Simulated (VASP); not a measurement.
# Mn3Si (Fm-3m) in VASP: notebook

Runs on Mn3Si. Level: r2SCAN. Tasks: single point.

All numbers are computed with VASP 6.6.1; they aren't measurements. Logs are shortened: lines on timing, memory, paths and dates and some standing lists are left out, and cuts for length are marked.

## (1) The cell of the first run

Symmetry: Fm-3m, No. 225, cubic system. The conventional cell has a = 5.722 Å, b = 5.722 Å, c = 5.722 Å, α = 90.00°, β = 90.00°, γ = 90.00°. Mn (site symmetry m-3m) has 8 Mn at 2.48 Å and 6 Si at 2.86 Å within 3.3 Å. Mn (site symmetry -43m) has 10 Mn at 2.48 to 2.86 Å and 4 Si at 2.48 Å within 3.3 Å. Within 3.3 Å of Si (site symmetry m-3m) lie 14 Mn at 2.48 to 2.86 Å.

## (2) Single point, r2SCAN, collinear spin

The input, POSCAR:

```
Mn3Si
1.0
    0.0000000000      2.8610000000      2.8610000000
    2.8610000000      0.0000000000      2.8610000000
    2.8610000000      2.8610000000      0.0000000000
Mn Si
3 1
Direct
    0.5000000000      0.5000000000      0.5000000000
    0.2500000000      0.2500000000      0.2500000000
    0.7500000000      0.7500000000      0.7500000000
    0.0000000000      0.0000000000      0.0000000000
```

The input, INCAR.step1:

```
SYSTEM = Mn3Si
  PREC = Accurate
  ENCUT = 550
  ISMEAR = -1
  SIGMA = 0.1
  LREAL = .FALSE.
  LASPH = .TRUE.
  NELM = 200
  ISPIN = 2
  MAGMOM = 1.22 3.32 3.32 -0.09
  NUPDOWN = 7.2
  LMAXMIX = 4
  NBANDS = 34
  GGA = PE
  ALGO = Normal
  EDIFF = 1E-5
  LWAVE = .TRUE.
  LCHARG = .FALSE.
  GGA_COMPAT = .FALSE.
```

The input, INCAR.step2:

```
SYSTEM = Mn3Si
  PREC = Accurate
  ENCUT = 550
  EDIFF = 1E-6
  ISMEAR = -1
  SIGMA = 0.1
  LREAL = .FALSE.
  LASPH = .TRUE.
  NELM = 200
  ALGO = Normal
  ISIF = 2
  LWAVE = .FALSE.
  LCHARG = .FALSE.
  ISPIN = 2
  MAGMOM = 1.22 3.32 3.32 -0.09
  LORBIT = 11
  NUPDOWN = 7.2
  LMAXMIX = 4
  METAGGA = R2SCAN
  LMIXTAU = .TRUE.
  NBANDS = 34
  ISTART = 1
  GGA_COMPAT = .FALSE.
```

The input, KPOINTS:

```
Automatic mesh
0
G
  6 6 6
  0 0 0
```

Potentials or basis: VASP PAW PBE potentials, release 64 (Mn_pv, Si).

Run with:

```bash
$ cat potpaw_PBE.64/Mn_pv/POTCAR potpaw_PBE.64/Si/POTCAR > POTCAR
$ cp INCAR.step1 INCAR
$ mpirun -np 1 vasp_std > vasp.out
$ cp INCAR.step2 INCAR
$ mpirun -np 1 vasp_std > vasp.out
```

OUTCAR:

```text
SYSTEM = Mn3Si
   PREC = Accurate
   ENCUT = 550
   EDIFF = 1E-6
   ISMEAR = -1
   LREAL = .FALSE.
   LASPH = .TRUE.
   NELM = 200
   ISIF = 2
   ISPIN = 2
   LORBIT = 11
   NUPDOWN = 7.2
   METAGGA = R2SCAN
   ISTART = 1

 ion  position               nearest neighbor table
   1  0.500  0.500  0.500-   2 2.48   2 2.48   2 2.48   3 2.48   3 2.48   3 2.48   3 2.48   2 2.48
                             4 2.86   4 2.86   4 2.86   4 2.86   4 2.86   4 2.86
   2  0.250  0.250  0.250-   4 2.48   4 2.48   4 2.48   1 2.48   1 2.48   1 2.48   4 2.48   1 2.48
                             3 2.86   3 2.86   3 2.86   3 2.86   3 2.86   3 2.86
   3  0.750  0.750  0.750-   1 2.48   1 2.48   1 2.48   4 2.48   4 2.48   4 2.48   4 2.48   1 2.48
                             2 2.86   2 2.86   2 2.86   2 2.86   2 2.86   2 2.86
   4  0.000  0.000  0.000-   3 2.48   3 2.48   3 2.48   2 2.48   2 2.48   2 2.48   3 2.48   2 2.48
                             1 2.86   1 2.86   1 2.86   1 2.86   1 2.86   1 2.86

  LATTYP: Found a face centered cubic cell.
 ALAT       =     5.7220000000

  Lattice vectors:

 A1 = (   0.0000000000,   2.8610000000,   2.8610000000)
 A2 = (   2.8610000000,   0.0000000000,   2.8610000000)
 A3 = (   2.8610000000,   2.8610000000,   0.0000000000)

Analysis of symmetry for initial positions (statically):
=====================================================================
 Subroutine PRICEL returns:
 Original cell was already a primitive cell.

 Routine SETGRP: Setting up the symmetry group for a
 face centered cubic supercell.

 Subroutine GETGRP returns: Found 48 space group operations
 (whereof 48 operations were pure point group operations)
 out of a pool of 48 trial point group operations.

The static configuration has the point symmetry O_h .

Analysis of symmetry for dynamics (positions and initial velocities):
=====================================================================
 Subroutine PRICEL returns:
 Original cell was already a primitive cell.

 Routine SETGRP: Setting up the symmetry group for a
 face centered cubic supercell.

 Subroutine GETGRP returns: Found 48 space group operations
 (whereof 48 operations were pure point group operations)
 out of a pool of 48 trial point group operations.

The dynamic configuration has the point symmetry O_h .

Analysis of structural, dynamic, and magnetic symmetry:
=====================================================================
 Subroutine PRICEL returns:
 Original cell was already a primitive cell.

 Routine SETGRP: Setting up the symmetry group for a
 face centered cubic supercell.

 Subroutine GETGRP returns: Found 48 space group operations
 (whereof 48 operations were pure point group operations)
 out of a pool of 48 trial point group operations.

The overall configuration has the point symmetry O_h .

 Subroutine INISYM returns: Found 48 space group operations
 (whereof 48 operations are pure point group operations),
 and found     1 'primitive' translations

----------------------------------------------------------------------------------------

                                     Primitive cell

  volume of cell :      46.8364

  direct lattice vectors                    reciprocal lattice vectors
     0.000000000  2.861000000  2.861000000    -0.174764069  0.174764069  0.174764069
     2.861000000  0.000000000  2.861000000     0.174764069 -0.174764069  0.174764069
     2.861000000  2.861000000  0.000000000     0.174764069  0.174764069 -0.174764069

  length of vectors
     4.046065002  4.046065002  4.046065002     0.302700246  0.302700246  0.302700246

  position of ions in fractional coordinates (direct lattice)
     0.500000000  0.500000000  0.500000000
     0.250000000  0.250000000  0.250000000
     0.750000000  0.750000000  0.750000000
     0.000000000  0.000000000  0.000000000

  ion indices of the primitive-cell ions
   primitive index   ion index
                 1           1
                 2           2
                 3           3
                 4           4

----------------------------------------------------------------------------------------

 KPOINTS: Automatic mesh

Automatic generation of k-mesh.
 Grid dimensions read from file:
 generate k-points for:    6    6    6

 Generating k-lattice:

  Cartesian coordinates                     Fractional coordinates (reciprocal lattice)
    -0.029127345  0.029127345  0.029127345     0.166666667  0.000000000  0.000000000
     0.029127345 -0.029127345  0.029127345     0.000000000  0.166666667  0.000000000
     0.029127345  0.029127345 -0.029127345     0.000000000  0.000000000  0.166666667

  Length of vectors
     0.050450041  0.050450041  0.050450041

  Shift w.r.t. Gamma in fractional coordinates (k-lattice)
     0.000000000  0.000000000  0.000000000

 Subroutine IBZKPT returns following result:
 ===========================================

 Found     16 irreducible k-points:

 Following reciprocal coordinates:
            Coordinates               Weight
  0.000000  0.000000  0.000000      1.000000
  0.166667  0.000000  0.000000      8.000000
  0.333333  0.000000  0.000000      8.000000
  0.500000  0.000000  0.000000      4.000000
  0.166667  0.166667  0.000000      6.000000
  0.333333  0.166667  0.000000     24.000000
[... 8 lines left out ...]
 -0.333333  0.333333  0.166667     24.000000
 -0.333333  0.500000  0.166667     12.000000
   k-points           NKPTS =     16   k-points in BZ     NKDIM =     16   number of bands    NBANDS=     34
   number of dos      NEDOS =    301   number of ions     NIONS =      4
   total plane-waves  NPLWV =  32768
   dimension x,y,z NGX =    32 NGY =   32 NGZ =   32
   dimension x,y,z NGXF=    64 NGYF=   64 NGZF=   64
   ions per type =               3   1
   NGX,Y,Z   is equivalent  to a cutoff of  13.15, 13.15, 13.15 a.u.
   NGXF,Y,Z  is equivalent  to a cutoff of  26.30, 26.30, 26.30 a.u.
 SYSTEM =  Mn3Si
   PREC   = accura    normal or accurate (medium, high low for compatibility)
   ISTART =      1    job   : 0-new  1-cont  2-samecut
   ICHARG =      0    charge: 1-file 2-atom 10-const
   ISPIN  =      2    spin polarized calculation?
   LNONCOLLINEAR =      F non collinear calculations
   LSORBIT =      F    spin-orbit coupling
   LASPH  =      T    aspherical Exc in radial PAW
   ENCUT  =  550.0 eV  40.42 Ry    6.36 a.u.   7.74  7.74  7.74*2*pi/ulx,y,z
   NELM   =    200;   NELMIN=  2; NELMDL=  0     # of ELM steps
   EDIFF  = 0.1E-05   stopping-criterion for ELM
   LREAL  =      F    real-space projection
   EDIFFG = 0.1E-04   stopping-criterion for IOM
   NSW    =      0    number of steps for IOM
   IBRION =     -1    ionic relax: 0-MD 1-quasi-New 2-CG
   NFREE  =      0    steps in history (QN), initial steepest desc. (CG)
   ISIF   =      2    stress and relaxation
   ISYM   =      2    0-nonsym 1-usesym 2-fastsym
   POTIM  = 0.5000    time-step for ionic-motion
   TEBEG  =    0.0;   TEEND  =   0.0 temperature during run
   PSTRESS=    0.0 pullay stress
   NELECT =      43.0000    total number of electrons
   NUPDOWN=       7.2000    fix difference up-down
   EMIN   =  10.00;   EMAX   =-10.00  energy-range for DOS
   EFERMI =   0.00;   METHOD = LEGACY
   ISMEAR =    -1;   SIGMA  =   0.10  broadening in eV -4-tet -1-fermi 0-gaus
   EFERMI_NEDOS =   21; number of points for ismear=-14 and -15
   IALGO  =     38    algorithm
   IMIX   =      4    mixing-type and parameters
     AMIX     =   0.40;   BMIX     =  1.00
     AMIX_MAG =   1.60;   BMIX_MAG =  1.00
  volume/ion in A,a.u.               =      11.71        79.02
  Fermi-wavevector in a.u.,A,eV,Ry     =   1.591121  3.006782 34.445395  2.531665
  Thomas-Fermi vector in A             =   2.689710
   LORBIT       =     11    0 simple, 1 ext, 2 COOP (PROOUT), +10 PAW based schemes
   METAGGA = R2SCAN    functional components
   LHFCALC =     F    Hartree Fock is set to
   AEXX    =    0.0000 exact exchange contribution
   IVDW    =     0    specifies the selected vdW correction
   LEPSILON=     F    determine dielectric tensor
   LRPA    =     F    only Hartree local field effects (RPA)
 spin polarized calculation
  energy-cutoff  :      550.00
  volume of cell :       46.84
 maximum number of plane-waves:      1384
   NGX = 15   NGY = 15   NGZ = 15

 number of electron      42.9999999 magnetization       7.2000002

 Free energy of the ion-electron system (eV)
  ---------------------------------------------------
  ext. energy  EPLUGINS =         0.00000000
  ---------------------------------------------------
  free energy    TOTEN  =       -53.54576496 eV

  energy without entropy =      -53.46887586  energy(sigma->0) =      -53.50732041

 E-fermi :  10.4276     XC(G=0): -14.2148

 val. band max:       10.6433086664   @ k =  -0.3333   0.3333   0.0000
 cond. band min:      10.5033217573   @ k =  -0.3333   0.5000   0.1667
 fundamental gap:     -0.1399869091
 Fermi energy:        10.6484919818

 spin component 1

 k-point     1 :       0.0000    0.0000    0.0000
  band No.  band energies     occupation
      1     -41.1103      1.00000
      2     -41.1103      1.00000
      3     -41.1103      1.00000
      4     -41.0453      1.00000
      5     -41.0453      1.00000
      6     -41.0453      1.00000
[... 565 lines left out ...]
     32      19.6601      0.00000
     33      22.5246      0.00000
 Fermi energy:        10.4276106258

 spin component 2

 k-point     1 :       0.0000    0.0000    0.0000
  band No.  band energies     occupation
      1     -37.6207      1.00000
      2     -37.6207      1.00000
      3     -37.6194      1.00000
      4     -36.8854      1.00000
      5     -36.8854      1.00000
      6     -36.8854      1.00000
[... 565 lines left out ...]
     32      20.7766      0.00000
     33      23.4619      0.00000
 [bands above 33 left out]

------------------------ aborting loop because EDIFF is reached ----------------------------------------

  FORCE on cell =-STRESS in cart. coord.  units (eV):
  Direction    XX          YY          ZZ          XY          YZ          ZX
  --------------------------------------------------------------------------------------
  -------------------------------------------------------------------------------------
  Total        2.1353583      2.1353583      2.1353583      0.0000000      0.0000000     -0.0000000
  in kB       73.0462252     73.0462252     73.0462252      0.0000000      0.0000000     -0.0000000
  external PRESSURE =      73.0462252 kB  Pullay stress =       0.0000000 kB

 VOLUME and BASIS-vectors are now :
 -----------------------------------------------------------------------------
  energy-cutoff  :      550.00
  volume of cell :       46.84
      direct lattice vectors                 reciprocal lattice vectors
     0.000000000  2.861000000  2.861000000    -0.174764069  0.174764069  0.174764069
     2.861000000  0.000000000  2.861000000     0.174764069 -0.174764069  0.174764069
     2.861000000  2.861000000  0.000000000     0.174764069  0.174764069 -0.174764069

 POSITION                                       TOTAL-FORCE (eV/Angst)
 -----------------------------------------------------------------------------------
      2.86100      2.86100      2.86100         0.000000      0.000000      0.000000
      1.43050      1.43050      1.43050        -0.000000      0.000000     -0.000000
      4.29150      4.29150      4.29150        -0.000000     -0.000000     -0.000000
      0.00000      0.00000      0.00000         0.000000      0.000000      0.000000
 -----------------------------------------------------------------------------------
    total drift:                               -0.000000     -0.000000      0.000000

  FREE ENERGIE OF THE ION-ELECTRON SYSTEM (eV)
  ---------------------------------------------------
  free  energy   TOTEN  =       -53.5457649622 eV

  energy  without entropy=      -53.4688758590  energy(sigma->0) =      -53.50732041

 total charge

# of ion       s       p       d       tot
------------------------------------------
    1        0.386   6.316   5.238  11.940
    2        0.375   6.369   5.131  11.875
    3        0.375   6.369   5.131  11.875
    4        0.710   0.932   0.000   1.642
--------------------------------------------------
tot          1.845  19.987  15.500  37.332

 magnetization (x)

# of ion       s       p       d       tot
------------------------------------------
    1       -0.031  -0.009   1.283   1.243
    2        0.021   0.007   2.991   3.019
    3        0.021   0.007   2.991   3.019
    4       -0.008  -0.081   0.000  -0.089
--------------------------------------------------
tot          0.003  -0.076   7.265   7.192
```

It took 5.2 min on 1 thread of Intel Xeon 8259CL, shared host; peak memory 0.24 GiB.

What came out:

```
Free energy                                           : -53.5458 eV
Pressure                                              : 7.3 GPa
Net moment                                            : 7.20 μB per cell
Site moments                                          : Mn +1.24, +3.02 (each value once); Si -0.09 μB
Valence electrons inside the program's atomic spheres : Mn 11.94, 11.88 (each value once); Si 1.64
```

Caveat: the cell stands under pressure; the PAW data sets were made with another functional, which shifts forces and pressure a little; the total moment is fixed, so each spin has its own Fermi level and the state may be an excited one.

## (3) Single point, r2SCAN, collinear spin

POSCAR is that of step 2.

The input, INCAR.step1:

```
SYSTEM = Mn3Si
  ALGO = Normal
  EDIFF = 1E-5
  ENCUT = 550
  GGA = PE
  GGA_COMPAT = .False.
  ISMEAR = -1
  ISPIN = 2
  LASPH = .True.
  LCHARG = .False.
  LMAXMIX = 4
  LREAL = .False.
  LWAVE = .True.
  MAGMOM = 4.03 3.68 3.68 -0.05
  NBANDS = 34
  NELM = 200
  NUPDOWN = 10.8
  PREC = Accurate
  SIGMA = 0.1
```

The input, INCAR.step2:

```
SYSTEM = Mn3Si
  ALGO = Normal
  EDIFF = 1E-6
  ENCUT = 550
  GGA_COMPAT = .False.
  ISIF = 2
  ISMEAR = -1
  ISPIN = 2
  ISTART = 1
  LASPH = .True.
  LCHARG = .False.
  LMAXMIX = 4
  LMIXTAU = .True.
  LORBIT = 11
  LREAL = .False.
  LWAVE = .False.
  MAGMOM = 4.03 3.68 3.68 -0.05
  METAGGA = R2SCAN
  NBANDS = 34
  NELM = 200
  NUPDOWN = 10.8
  PREC = Accurate
  SIGMA = 0.1
```

The input, KPOINTS:

```
k-points
0
Gamma
  6 6 6
  0 0 0
```

Potentials or basis: VASP PAW PBE potentials, release 64 (Mn_pv, Si).

Run with:

```bash
$ cat potpaw_PBE.64/Mn_pv/POTCAR potpaw_PBE.64/Si/POTCAR > POTCAR
$ cp INCAR.step1 INCAR
$ mpirun -np 1 vasp_std > vasp.out
$ cp INCAR.step2 INCAR
$ mpirun -np 1 vasp_std > vasp.out
```

Wall time 4.9 min (1 thread of Intel Xeon 8259CL, shared host); peak memory 0.24 GiB.

The run converged. Its results:

```
Free energy                                           : -52.5021 eV
Pressure                                              : 34.1 GPa
Net moment                                            : 10.80 μB per cell
Site moments                                          : Mn +3.74, +3.42 (each value once); Si -0.06 μB
Valence electrons inside the program's atomic spheres : Mn 11.86, 11.90 (each value once); Si 1.67
```

Caveat: the cell stands under pressure; the PAW data sets were made with another functional, which shifts forces and pressure a little; the total moment is fixed, so each spin has its own Fermi level and the state may be an excited one.

## (4) Single point, r2SCAN, collinear spin, ferromagnetic start

POSCAR is that of step 3.

The input, INCAR.step1:

```
SYSTEM = Mn3Si
  PREC = Accurate
  ENCUT = 550
  ISMEAR = -1
  SIGMA = 0.1
  LREAL = .FALSE.
  LASPH = .TRUE.
  NELM = 200
  ISPIN = 2
  MAGMOM = 4.69 4.54 4.54 0.38
  NUPDOWN = 14.4
  LMAXMIX = 4
  NBANDS = 34
  GGA = PE
  ALGO = Normal
  EDIFF = 1E-5
  LWAVE = .TRUE.
  LCHARG = .FALSE.
  GGA_COMPAT = .FALSE.
```

The input, INCAR.step2:

```
SYSTEM = Mn3Si
  PREC = Accurate
  ENCUT = 550
  EDIFF = 1E-6
  ISMEAR = -1
  SIGMA = 0.1
  LREAL = .FALSE.
  LASPH = .TRUE.
  NELM = 200
  ALGO = Normal
  ISIF = 2
  LWAVE = .FALSE.
  LCHARG = .FALSE.
  ISPIN = 2
  MAGMOM = 4.69 4.54 4.54 0.38
  LORBIT = 11
  NUPDOWN = 14.4
  LMAXMIX = 4
  METAGGA = R2SCAN
  LMIXTAU = .TRUE.
  NBANDS = 34
  ISTART = 1
  GGA_COMPAT = .FALSE.
```

The input, KPOINTS:

```
regular mesh
0
G
  6 6 6
  0 0 0
```

Run with:

```bash
$ cat potpaw_PBE.64/Mn_pv/POTCAR potpaw_PBE.64/Si/POTCAR > POTCAR
$ cp INCAR.step1 INCAR
$ mpirun -np 1 vasp_std > vasp.out
$ cp INCAR.step2 INCAR
$ mpirun -np 1 vasp_std > vasp.out
```

It took 4.1 min on 1 thread of Intel Xeon 8259CL, shared host; peak memory 0.24 GiB.

It converged, with:

```yaml
Free_energy: -46.9853 eV
Pressure: 85.2 GPa
Net_moment: 14.40 μB per cell
Site_moments: Mn +4.42, +4.28 (each value once); Si +0.23 μB
Valence_electrons_inside_the_program's_atomic_spheres: Mn 11.84, 11.87 (each value once); Si 1.81
```

Caveat: the cell stands under pressure; the PAW data sets were made with another functional, which shifts forces and pressure a little; the total moment is fixed, so each spin has its own Fermi level and the state may be an excited one.

## (5) Overview

```tsv
spin	fixed moment (μB)	pressure (GPa)	moment (μB)
collinear	7.2	7.3	7.20
collinear	10.8	34.1	10.80
collinear, ferromagnetic start	14.4	85.2	14.40
```

Alike in all rows: task single point; level r2SCAN; potentials or basis VASP PAW PBE potentials, release 64 (Mn_pv, Si); cell as given; k mesh 6 × 6 × 6; cutoff (eV) 550; smearing fermi-dirac 0.1 eV.

Caveats: the cell stands under pressure; the PAW data sets were made with another functional, which shifts forces and pressure a little; the total moment is fixed, so each spin has its own Fermi level and the state may be an excited one.

Total energies depend on the potentials used, so only differences within one code and one set of settings carry meaning.
